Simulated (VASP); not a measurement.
Set up this calculation in VASP 6.6.1, as the native input.

```
Task                               : single point
Functional                         : PBE-based screened hybrid with 15 % exact exchange
Potentials or basis                : VASP PAW PBE potentials, release 64 (B, P)
Cutoff                             : 420 eV
k mesh                             : 4 × 4 × 4
Occupations                        : gaussian, width 0.01 eV
Spin                               : no spin polarisation
Dipole correction                  : no
Grid for exact exchange (PRECFOCK) : Normal
Share of exact exchange            : 0.15
Further INCAR settings             : ALGO = Normal; EDIFF = 1e-06; NBANDS = 11
Screening parameter                : 0.1 1/Å
```

BP:

```
B P
1.0
     0.00000    2.26832    2.26832
     2.26832    0.00000    2.26832
     2.26832    2.26832    0.00000
B P
1 1
Direct
  0.00000 0.00000 0.00000
  0.25000 0.25000 0.25000
```

These files were run (other wordings do the same):

POSCAR

```
BP
1.0
    0.0000000000      2.2683155501      2.2683155501
    2.2683155501      0.0000000000      2.2683155501
    2.2683155501      2.2683155501      0.0000000000
B P
1 1
Direct
    0.0000000000      0.0000000000      0.0000000000
    0.2500000000      0.2500000000      0.2500000000
```

INCAR.step1

```
SYSTEM = BP
ALGO = Normal ; EDIFF = 1E-5
ENCUT = 420 ; GGA = PE
GGA_COMPAT = .False. ; ISIF = 2
ISMEAR = 0 ; LASPH = .True.
LCHARG = .False. ; LREAL = .False.
LWAVE = .True. ; NBANDS = 11
NELM = 120 ; PREC = Accurate
SIGMA = 0.01
```

INCAR.step2

```
SYSTEM = BP
AEXX = 0.15 ; ALGO = Normal
EDIFF = 1E-6 ; ENCUT = 420
GGA = PE ; GGA_COMPAT = .False.
HFSCREEN = 0.1 ; ISIF = 2
ISMEAR = 0 ; ISTART = 1
LASPH = .True. ; LCHARG = .False.
LHFCALC = .True. ; LREAL = .False.
LWAVE = .False. ; NBANDS = 11
NELM = 120 ; PREC = Accurate
PRECFOCK = Normal ; SIGMA = 0.01
```

KPOINTS

```
k-points
0
Gamma
  4 4 4
  0 0 0
```

Potentials or basis: VASP PAW PBE potentials, release 64 (B, P).

Run with:

```sh
$ cat potpaw_PBE.64/B/POTCAR potpaw_PBE.64/P/POTCAR > POTCAR
$ cp INCAR.step1 INCAR
$ mpirun -np 1 vasp_std > vasp.out
$ cp INCAR.step2 INCAR
$ mpirun -np 1 vasp_std > vasp.out
```

It gave:

```json
{
 "Pressure": "0.1 GPa",
 "Band gap on the k mesh": "1.99 eV (least direct gap 4.19 eV)"
}
```

Caveat: the k points lie up to 0.60 Å⁻¹ apart; the PAW data sets were made with another functional, which shifts forces and pressure a little.

Wall time 57 s on 1 thread of AMD EPYC 7R43 64-Core Processor (Zen 3), with other jobs on the host, peak memory 0.19 GiB.
